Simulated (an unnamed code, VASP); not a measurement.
**Two plane-wave programs on Si25C24**

```
Si C
1.0
    -6.15560    0.00000    0.00000
    -3.07780   -5.33500    0.00000
    -3.07780    0.00000   15.12190
Si C
25 24
Direct
  0.98735 0.16371 0.86106
  0.48681 0.16632 0.85954
  0.98734 0.66768 0.86105
  0.48344 0.66767 0.86106
  0.90725 0.83225 0.35301
  0.40701 0.83307 0.35272
  0.90723 0.33353 0.35302
  0.40602 0.33351 0.35299
  0.99015 0.49988 0.51964
  0.49157 0.50204 0.51465
  0.99491 0.99873 0.51465
  0.49173 0.99892 0.51465
  0.73757 0.49949 0.02497
  0.23796 0.49909 0.02459
  0.73715 0.99994 0.02472
  0.23777 0.99996 0.02473
  0.74544 0.80790 0.70070
  0.23491 0.83309 0.69675
  0.74535 0.34575 0.70073
  0.20762 0.34574 0.70074
  0.82178 0.16628 0.18983
  0.32191 0.16654 0.18929
  0.82232 0.66619 0.18924
  0.32193 0.66622 0.18924
  0.60971 0.16651 0.61370
  0.92618 0.49982 0.64731
  0.42338 0.50203 0.65063
  0.92678 0.99865 0.65064
  0.42345 0.99876 0.65065
  0.67559 0.49943 0.14906
  0.17576 0.49944 0.14873
  0.67551 0.99971 0.14891
  0.17551 0.99972 0.14892
  0.92464 0.16628 0.98400
  0.42513 0.16630 0.98301
  0.92458 0.66639 0.98401
  0.42459 0.66640 0.98402
  0.84798 0.82636 0.47773
  0.34443 0.83317 0.47800
  0.84786 0.33646 0.47774
  0.33768 0.33662 0.47770
  0.67358 0.83163 0.82069
  0.17364 0.83308 0.81914
  0.67356 0.33381 0.82071
  0.17137 0.33382 0.82072
  0.75960 0.16633 0.31426
  0.26024 0.16601 0.31322
  0.75982 0.66650 0.31319
  0.26025 0.66655 0.31319
```

Alike in both runs: functional PBE; k mesh 2 × 2 × 2; occupations gaussian, width 0.05 eV; collinear spin.

The unnamed code relaxed the structure, and its values are those at the end. VASP's run is a single point on that final structure, the one shown.

|  | VASP | unnamed code |
| --- | --- | --- |
| version | VASP 6.6.1 | unnamed code |
| potentials or method | VASP PAW PBE potentials, release 64 (Si, C) | scalar-relativistic, plane waves, PAW |
| plane-wave cutoff (eV) | 520 | 420 |
| valence electrons in the cell | 196 | 196 |

|  | VASP | unnamed code | unnamed code less VASP |
| --- | --- | --- | --- |
| rms of the force components (eV/Å) | 0.007 | 0.005 | -0.0027 |
| net moment per atom (μB) | 0.01 | 0.01 | 0.000 |

The k mesh is coarse, so the values compare programs but aren't converged.

Run times:

- unnamed code: 121 s of wall time on 4 threads of an Arm Neoverse V1, started by `dft run input.yaml --threads 4 --pin off --max-ram 10240MiB --backend cpu --events-out ev --progress --plain --runs-dir out`.

Each time is that of a single run on a shared host, so it is rough. The unnamed code's time covers its whole relaxation, of 6 steps. The unnamed code was a development build. These times show the scale of the cost.
